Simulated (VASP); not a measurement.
**RhPb: single point with LDA**

RhPb:

```
Rh Pb
1.0
     5.67800    0.00000    0.00000
    -2.83900    4.91729    0.00000
     0.00000    0.00000    4.42800
Rh Pb
3 3
Direct
  0.50000 0.00000 0.00000
  0.50000 0.50000 0.00000
  0.00000 0.50000 0.00000
  0.33333 0.66667 0.50000
  0.66667 0.33333 0.50000
  0.00000 0.00000 0.00000
```

```json
{
  "Program": "VASP 6.6.1",
  "Task": "single point",
  "Functional": "LDA",
  "Potentials or basis": "VASP PAW LDA potentials, release 64 (Rh_pv, Pb_d)",
  "Cutoff": "500 eV",
  "k mesh": "3 × 3 × 4",
  "Occupations": "fermi-dirac, width 0.1 eV",
  "Spin": "no spin polarisation"
}
```

```json
{
  "Pressure": "-2.9 GPa",
  "Band gap on the k mesh": "zero (an odd number of electrons rules out a gap without spin polarisation)"
}
```

Stress tensor (GPa, compression positive):
```
-2.86  0.00  0.00
 0.00 -2.86  0.00
 0.00  0.00 -3.03
```

Levels at points of the mesh, in eV from the Fermi level:
| k point | band 42 | band 43 | band 44 | band 45 | band 46 | band 47 |
| --- | --- | --- | --- | --- | --- | --- |
| (0.00, 0.00, 0.00) | -0.96 | -0.96 | -0.11 | 0.56 | 1.96 | 1.96 |
| (0.00, 0.00, 0.50) | -0.87 | -0.87 | -0.80 | -0.80 | -0.57 | 0.21 |

It took 66 s on 1 thread of Intel(R) Xeon(R) Processor (Emerald Rapids), on a shared host, peak memory 0.21 GiB.

Caveat: the k points lie up to 0.43 Å⁻¹ apart, too coarse for converged energies and pressures of a metal; spin-orbit coupling is left out, which moves the levels of the heavy elements.
